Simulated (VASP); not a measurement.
# YbB2Ru2Rh (P1) in VASP: single point with PBE+U

Aim: the single point of YbB2Ru2Rh with PBE+U.

Program: VASP 6.6.1. These are calculated values, not measurements. Logs are shortened: lines on timing, memory, paths and dates and some standing lists are left out, and cuts for length are marked.

## Step 1: The cell of the first run

The typed cell holds 6 atoms: a = 5.406 Å, b = 5.438 Å, c = 3.000 Å, α = 91.26°, β = 90.92°, γ = 59.18°.

## Step 2: Single point, PBE+U, collinear spin, zero start

INCAR reads:

```
SYSTEM = YbB2Ru2Rh
ALGO     = Normal         ! electronic algorithm
EDIFF    = 1E-7           ! SCF threshold, eV
ENCUT    = 520            ! plane-wave cutoff, eV
GGA      = PE             ! functional
ISIF     = 2              ! what is computed and relaxed
ISMEAR   = -1             ! smearing method
ISPIN    = 2              ! spin polarisation
LASPH    = .TRUE.         ! aspherical terms in the spheres
LCHARG   = .FALSE.        ! write CHGCAR
LDAU     = .TRUE.         ! DFT+U
LDAUJ    = 0 0 0 0      
LDAUL    = 3 -1 2 -1      ! shell
LDAUPRINT= 1            
LDAUTYPE = 2            
LDAUU    = 5.71 0 3.15 0  ! U, eV
LMAXMIX  = 6              ! l up to which the mixer works
LORBIT   = 11             ! projections on sites
LREAL    = .FALSE.        ! projectors in reciprocal space
LWAVE    = .FALSE.        ! write WAVECAR
MAGMOM   = 0 0 0 0 0 0    ! initial moments
NBANDS   = 50             ! bands
NELM     = 150            ! most SCF steps
PREC     = Accurate       ! precision mode
SIGMA    = 0.1            ! smearing width, eV
```

KPOINTS reads:

```
Automatic mesh
0
Gamma
  4 4 6
  0.5 0 0.5
```

POSCAR reads:

```
YbB2Ru2Rh
1.0
    2.6612680000      4.7051340000     -0.0433140000
   -2.6934390000      4.7237080000     -0.0596370000
    0.0089880000     -0.0327270000      3.0001460000
Yb B Ru Rh
1 2 2 1
Direct
    0.9713680000      0.0158150000      0.0821870000
    0.4083250000      0.3231120000      0.9046140000
    0.6365960000      0.7275410000      0.0469030000
    0.5862470000      0.4492550000      0.4866040000
    0.4939160000      0.0128450000      0.4972790000
    0.9954660000      0.5137650000      0.4565720000
```

Potentials or basis: VASP PAW PBE potentials, release 64 (Yb, B, Ru_pv, Rh_pv).

Run with:

```sh
cat potpaw_PBE.64/Yb/POTCAR potpaw_PBE.64/B/POTCAR potpaw_PBE.64/Ru_pv/POTCAR potpaw_PBE.64/Rh_pv/POTCAR > POTCAR
mpirun -np 1 vasp_std > vasp.out
```

OUTCAR:

```text
SYSTEM = YbB2Ru2Rh
   EDIFF = 1E-7
   ENCUT = 520
   GGA = PE
   ISIF = 2
   ISMEAR = -1
   ISPIN = 2
   LASPH = .TRUE.
   LORBIT = 11
   LREAL = .FALSE.
   NELM = 150
   PREC = Accurate

 ion  position               nearest neighbor table
   1  0.971  0.016  0.082-   4 2.51   2 2.67   4 2.85   5 2.89   6 2.92   3 2.94   6 2.97   5 3.06
                             5 3.10   6 3.23   5 3.34   6 3.39   4 3.40
   2  0.408  0.323  0.905-   5 1.92   4 1.93   4 2.24   6 2.34   5 2.35   6 2.54   1 2.67
   3  0.637  0.728  0.047-   5 1.88   6 2.07   5 2.14   4 2.15   4 2.34   6 2.44   1 2.94
   4  0.586  0.449  0.487-   2 1.93   3 2.15   2 2.24   3 2.34   6 2.41   1 2.51   5 2.66   5 2.84
                             1 2.85   6 3.03   1 3.40
   5  0.494  0.013  0.497-   3 1.88   2 1.92   3 2.14   2 2.35   4 2.66   6 2.68   6 2.68   4 2.84
                             1 2.89   1 3.06   1 3.10   1 3.34
   6  0.995  0.514  0.457-   3 2.07   2 2.34   4 2.41   3 2.44   2 2.54   5 2.68   5 2.68   1 2.92
                             1 2.97   4 3.03   1 3.23   1 3.39

  LATTYP: Found a triclinic cell.
 ALAT       =    11.0850243763
 B/A-ratio  =     1.2775893832
 C/A-ratio  =     0.2706658872
 COS(alpha) =     0.0015202954
 COS(beta)  =     0.5462118758
 COS(gamma) =     0.8229029460

  Lattice vectors:

 A1 = (   7.9979990000,   4.7520140000,  -6.0272830000)
 A2 = (  13.3706820000,   4.6679860000,  -0.0106680000)
 A3 = (  -0.0089880000,   0.0327270000,  -3.0001460000)

Analysis of symmetry for initial positions (statically):
=====================================================================
 Subroutine PRICEL returns:
 Original cell was already a primitive cell.

 Routine SETGRP: Setting up the symmetry group for a
 triclinic supercell.

 Subroutine GETGRP returns: Found  1 space group operations
 (whereof  1 operations were pure point group operations)
 out of a pool of  2 trial point group operations.

The static configuration has the point symmetry C_1 .

Analysis of symmetry for dynamics (positions and initial velocities):
=====================================================================
 Subroutine PRICEL returns:
 Original cell was already a primitive cell.

 Routine SETGRP: Setting up the symmetry group for a
 triclinic supercell.

 Subroutine GETGRP returns: Found  1 space group operations
 (whereof  1 operations were pure point group operations)
 out of a pool of  2 trial point group operations.

The dynamic configuration has the point symmetry C_1 .

Analysis of structural, dynamic, and magnetic symmetry:
=====================================================================
 Subroutine PRICEL returns:
 Original cell was already a primitive cell.

 Routine SETGRP: Setting up the symmetry group for a
 triclinic supercell.

 Subroutine GETGRP returns: Found  1 space group operations
 (whereof  1 operations were pure point group operations)
 out of a pool of  2 trial point group operations.

The overall configuration has the point symmetry C_1 .

 Subroutine INISYM returns: Found  1 space group operations
 (whereof  1 operations are pure point group operations),
 and found     1 'primitive' translations

----------------------------------------------------------------------------------------

                                     Primitive cell

  volume of cell :      75.7261

  direct lattice vectors                    reciprocal lattice vectors
     2.661268000  4.705134000 -0.043314000     0.187119864  0.106702599  0.000603378
    -2.693439000  4.723708000 -0.059637000    -0.186391047  0.105440256  0.001708592
     0.008988000 -0.032727000  3.000146000    -0.001003582  0.003636442  0.333359787

  length of vectors
     5.405784812  5.437976415  3.000337958     0.215405785  0.214154592  0.333381130

  position of ions in fractional coordinates (direct lattice)
     0.971368000  0.015815000  0.082187000
     0.408325000  0.323112000  0.904614000
     0.636596000  0.727541000  0.046903000
     0.586247000  0.449255000  0.486604000
     0.493916000  0.012845000  0.497279000
[... 71 lines left out ...]
   NGXF,Y,Z  is equivalent  to a cutoff of  24.60, 24.46, 26.60 a.u.
 SYSTEM =  YbB2Ru2Rh
   PREC   = accura    normal or accurate (medium, high low for compatibility)
   ISTART =      0    job   : 0-new  1-cont  2-samecut
   ICHARG =      2    charge: 1-file 2-atom 10-const
   ISPIN  =      2    spin polarized calculation?
   LNONCOLLINEAR =      F non collinear calculations
   LSORBIT =      F    spin-orbit coupling
   LASPH  =      T    aspherical Exc in radial PAW
   ENCUT  =  520.0 eV  38.22 Ry    6.18 a.u.  10.05 10.11  5.58*2*pi/ulx,y,z
   NELM   =    150;   NELMIN=  2; NELMDL= -5     # of ELM steps
   EDIFF  = 0.1E-06   stopping-criterion for ELM
   LREAL  =      F    real-space projection
   EDIFFG = 0.1E-05   stopping-criterion for IOM
   NSW    =      0    number of steps for IOM
   IBRION =     -1    ionic relax: 0-MD 1-quasi-New 2-CG
   NFREE  =      0    steps in history (QN), initial steepest desc. (CG)
   ISIF   =      2    stress and relaxation
   ISYM   =      2    0-nonsym 1-usesym 2-fastsym
   POTIM  = 0.5000    time-step for ionic-motion
   TEBEG  =    0.0;   TEEND  =   0.0 temperature during run
   PSTRESS=    0.0 pullay stress
   NELECT =      73.0000    total number of electrons
   NUPDOWN=      -1.0000    fix difference up-down
   EMIN   =  10.00;   EMAX   =-10.00  energy-range for DOS
   EFERMI =   0.00;   METHOD = LEGACY
   ISMEAR =    -1;   SIGMA  =   0.10  broadening in eV -4-tet -1-fermi 0-gaus
   EFERMI_NEDOS =   21; number of points for ismear=-14 and -15
   IALGO  =     38    algorithm
   IMIX   =      4    mixing-type and parameters
     AMIX     =   0.40;   BMIX     =  1.00
     AMIX_MAG =   1.60;   BMIX_MAG =  1.00
  volume/ion in A,a.u.               =      12.62        85.17
  Fermi-wavevector in a.u.,A,eV,Ry     =   1.617213  3.056089 35.584374  2.615378
  Thomas-Fermi vector in A             =   2.711674
   LORBIT       =     11    0 simple, 1 ext, 2 COOP (PROOUT), +10 PAW based schemes
 LDA+U is selected, type is set to LDAUTYPE =  2
   angular momentum for each species LDAUL =     3   -1    2   -1
   U (eV)           for each species LDAUU =   5.7  0.0  3.1  0.0
   J (eV)           for each species LDAUJ =   0.0  0.0  0.0  0.0
   GGA     = PE    functional components
   LHFCALC =     F    Hartree Fock is set to
   AEXX    =    0.0000 exact exchange contribution
   IVDW    =     0    specifies the selected vdW correction
   LEPSILON=     F    determine dielectric tensor
   LRPA    =     F    only Hartree local field effects (RPA)
 spin polarized calculation
  energy-cutoff  :      520.00
  volume of cell :       75.73
 maximum number of plane-waves:      2054
   NGX = 21   NGY = 21   NGZ = 11

 number of electron      73.0000002 magnetization      -0.0000678

atom =   1  type =  1  l = 3

 onsite density matrix

spin component  1
[... 91 lines left out ...]
  o =  0.4989  v =  0.0000  0.0000  0.0000  0.0000  0.0000 -0.3242  0.0187 -0.9451 -0.0331  0.0178      0.0000  0.0000  0.0000  0.0000  0.0000  0.0000  0.0000  0.0000  0.0000  0.0000
  o =  0.4989  v = -0.3242  0.0187 -0.9451 -0.0331  0.0178  0.0000  0.0000  0.0000  0.0000  0.0000      0.0000  0.0000  0.0000  0.0000  0.0000  0.0000  0.0000  0.0000  0.0000  0.0000
  o =  0.5740  v =  0.0000  0.0000  0.0000  0.0000  0.0000  0.3706  0.0001 -0.1067 -0.0876  0.9185      0.0000  0.0000  0.0000  0.0000  0.0000  0.0000  0.0000  0.0000  0.0000  0.0000
  o =  0.5740  v =  0.3706  0.0001 -0.1067 -0.0876  0.9185  0.0000  0.0000  0.0000  0.0000  0.0000      0.0000  0.0000  0.0000  0.0000  0.0000  0.0000  0.0000  0.0000  0.0000  0.0000
  o =  0.6751  v =  0.4638  0.5775 -0.1314 -0.6053 -0.2602  0.0000  0.0000  0.0000  0.0000  0.0000      0.0000  0.0000  0.0000  0.0000  0.0000  0.0000  0.0000  0.0000  0.0000  0.0000
  o =  0.6751  v =  0.0000  0.0000  0.0000  0.0000  0.0000  0.4638  0.5776 -0.1314 -0.6053 -0.2602      0.0000  0.0000  0.0000  0.0000  0.0000  0.0000  0.0000  0.0000  0.0000  0.0000
  o =  0.7363  v = -0.6380 -0.0592  0.2461 -0.6932  0.2199  0.0000  0.0000  0.0000  0.0000  0.0000      0.0000  0.0000  0.0000  0.0000  0.0000  0.0000  0.0000  0.0000  0.0000  0.0000
  o =  0.7363  v =  0.0000  0.0000  0.0000  0.0000  0.0000 -0.6380 -0.0592  0.2461 -0.6932  0.2199      0.0000  0.0000  0.0000  0.0000  0.0000  0.0000  0.0000  0.0000  0.0000  0.0000
  o =  0.7441  v =  0.0000  0.0000  0.0000  0.0000  0.0000 -0.3681  0.8140  0.1328  0.3798  0.2000      0.0000  0.0000  0.0000  0.0000  0.0000  0.0000  0.0000  0.0000  0.0000  0.0000
  o =  0.7441  v = -0.3681  0.8140  0.1328  0.3798  0.2000  0.0000  0.0000  0.0000  0.0000  0.0000      0.0000  0.0000  0.0000  0.0000  0.0000  0.0000  0.0000  0.0000  0.0000  0.0000

 number of electron      73.0000002 magnetization       0.0000042

 Free energy of the ion-electron system (eV)
  ---------------------------------------------------
  ext. energy  EPLUGINS =         0.00000000
  ---------------------------------------------------
  free energy    TOTEN  =       -34.76654030 eV

  energy without entropy =      -34.64990984  energy(sigma->0) =      -34.70822507

 E-fermi :   8.4670     XC(G=0): -13.0448

 val. band max:        8.4647278632   @ k =   0.1250   0.5000   0.0833
 cond. band min:       8.4673126742   @ k =   0.3750   0.5000   0.4167
 fundamental gap:      0.0025848111
 Fermi energy:         8.4669842591

 spin component 1

 k-point     1 :       0.1250   -0.0000    0.0833
  band No.  band energies     occupation
      1     -41.3003      1.00000
      2     -38.0507      1.00000
      3     -37.6667      1.00000
      4     -37.5868      1.00000
      5     -34.2771      1.00000
      6     -33.8773      1.00000
[... 2441 lines left out ...]
     47      15.6774      0.00000
     48      16.5523      0.00000

 [... further k-points ...]

 [bands above 48 left out]

------------------------ aborting loop because EDIFF is reached ----------------------------------------

  FORCE on cell =-STRESS in cart. coord.  units (eV):
  Direction    XX          YY          ZZ          XY          YZ          ZX
  --------------------------------------------------------------------------------------
  -------------------------------------------------------------------------------------
  Total       13.3648512     11.4768449      6.9937246     -2.2400694      1.1522782     -4.3664725
  in kB      282.7671692    242.8216300    147.9699017    -47.3943228     24.3793537    -92.3837505
  external PRESSURE =     224.5195669 kB  Pullay stress =       0.0000000 kB

 VOLUME and BASIS-vectors are now :
 -----------------------------------------------------------------------------
  energy-cutoff  :      520.00
  volume of cell :       75.73
      direct lattice vectors                 reciprocal lattice vectors
     2.661268000  4.705134000 -0.043314000     0.187119864  0.106702599  0.000603378
    -2.693439000  4.723708000 -0.059637000    -0.186391047  0.105440256  0.001708592
     0.008988000 -0.032727000  3.000146000    -0.001003582  0.003636442  0.333359787

 POSITION                                       TOTAL-FORCE (eV/Angst)
 -----------------------------------------------------------------------------------
      2.54321      4.64243      0.20356         2.935682      0.332691     -1.312811
      0.22451      3.41791      2.67702        -2.359919     -0.272162      3.779508
     -0.26501      6.43043      0.06975         1.921719     -0.933969     -3.498150
      0.35449      4.86460      1.40770        -3.836067     -0.399785     -0.470286
      1.28432      2.36834      1.46975        -1.015579     -1.185058      0.586313
      1.26951      7.09573      1.29603         2.354163      2.458284      0.915426
 -----------------------------------------------------------------------------------
    total drift:                                0.001154     -0.000051     -0.000156

  FREE ENERGIE OF THE ION-ELECTRON SYSTEM (eV)
  ---------------------------------------------------
  free  energy   TOTEN  =       -34.7665402963 eV

  energy  without entropy=      -34.6499098448  energy(sigma->0) =      -34.70822507

 total charge

# of ion       s       p       d       f       tot
--------------------------------------------------
    1        2.178   6.131   0.547  13.725  22.582
    2        0.756   1.127   0.000   0.000   1.883
    3        0.757   1.142   0.000   0.000   1.899
    4        0.405   6.326   6.370   0.000  13.102
    5        0.420   6.368   6.391   0.000  13.179
    6        0.405   6.298   7.274   0.000  13.976
--------------------------------------------------
tot          4.921  27.392  20.582  13.725  66.621

 magnetization (x)

# of ion       s       p       d       f       tot
--------------------------------------------------
    1       -0.000   0.000   0.000  -0.000  -0.000
    2       -0.000  -0.000   0.000   0.000  -0.000
    3       -0.000  -0.000   0.000   0.000  -0.000
    4       -0.000   0.000   0.000   0.000   0.000
    5       -0.000   0.000   0.000   0.000   0.000
    6        0.000  -0.000   0.000   0.000   0.000
--------------------------------------------------
tot         -0.000   0.000   0.000  -0.000   0.000
```

It took 13 min on 1 thread of Intel Xeon Platinum 8559C (Emerald Rapids), shared host; peak memory 0.45 GiB.

What came out:

| Item | Value |
| --- | --- |
| Free energy | -34.7665 eV |
| Pressure | 22.5 GPa |
| Largest force | 4.464 eV/Å |
| Net moment | 0.00 μB per cell |
| Valence electrons inside the program's atomic spheres | Yb 22.58; B 1.88, 1.90; Ru 13.10, 13.18; Rh 13.98 |

Forces on the atoms (eV/Å):
```
Yb   2.936  0.333 -1.313
B   -2.360 -0.272  3.780
B    1.922 -0.934 -3.498
Ru  -3.836 -0.400 -0.470
Ru  -1.016 -1.185  0.586
Rh   2.354  2.458  0.915
```

Eigenvalues of the final occupation matrices:
```
    site  spin  trace                         eigenvalues
site 1 f     1   6.87  0.96 0.97 0.98 0.98 0.99 0.99 0.99
site 1 f     2   6.87  0.96 0.97 0.98 0.98 0.99 0.99 0.99
site 4 d     1   3.22            0.51 0.59 0.65 0.70 0.76
site 4 d     2   3.22            0.51 0.59 0.65 0.70 0.76
site 5 d     1   3.23            0.50 0.57 0.68 0.74 0.74
site 5 d     2   3.23            0.50 0.57 0.68 0.74 0.74
```

Caveat: the stress differs along the axes, from 15 to 28 GPa; no moment was typed at the start, so none could form; spin-orbit coupling is left out, which moves the levels of the heavy elements; forces of over 1 eV/Å act on the atoms, so gaps and moduli don't describe the material at rest.
